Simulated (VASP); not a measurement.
Wanted: the native input for a VASP 6.6.1 run.

- Task: single point
- Functional: LDA
- Potentials or basis: VASP PAW LDA potentials, release 64 (Re)
- Cutoff: 600 eV
- k mesh: 18 × 18 × 18
- Occupations: gaussian, width 0.1 eV
- Spin: no spin polarisation
- Dipole correction: no
- Further INCAR settings: ALGO = Normal; EDIFF = 1e-06; NBANDS = 10

The structure of Re lies in POSCAR:

```
Re
1.0
    0.0000000000      1.9302705035      1.9302705035
    1.9302705035      0.0000000000      1.9302705035
    1.9302705035      1.9302705035      0.0000000000
Re
1
Direct
    0.0000000000      0.0000000000      0.0000000000
```

This isn't the form of Re at room conditions, which is hcp.

These files were run (other wordings do the same):

INCAR

```
ALGO = Normal
EDIFF = 1E-6
ENCUT = 600
GGA = CA
GGA_COMPAT = False
ISIF = 2
ISMEAR = 0
LASPH = True
LCHARG = True
LELF = True
LREAL = False
LVHAR = True
LWAVE = False
NBANDS = 10
NELM = 120
PREC = Accurate
SIGMA = 0.1
```

KPOINTS

```
k-points
0
Gamma
  18 18 18
```

Potentials or basis: VASP PAW LDA potentials, release 64 (Re).

Launch:

```sh
$ cat potpaw_LDA.64/Re/POTCAR > POTCAR
$ mpirun -np 1 vasp_std > vasp.out
```

It gave:

```yaml
Pressure: 1.6 GPa
Band_gap_on_the_k_mesh: zero (an odd number of electrons rules out a gap without spin polarisation)
```

Caveat: spin-orbit coupling is left out, which moves the levels of the heavy elements.

Run time: 39 s on 1 thread of Intel Xeon 8481C (shared host), peak memory 0.16 GiB.
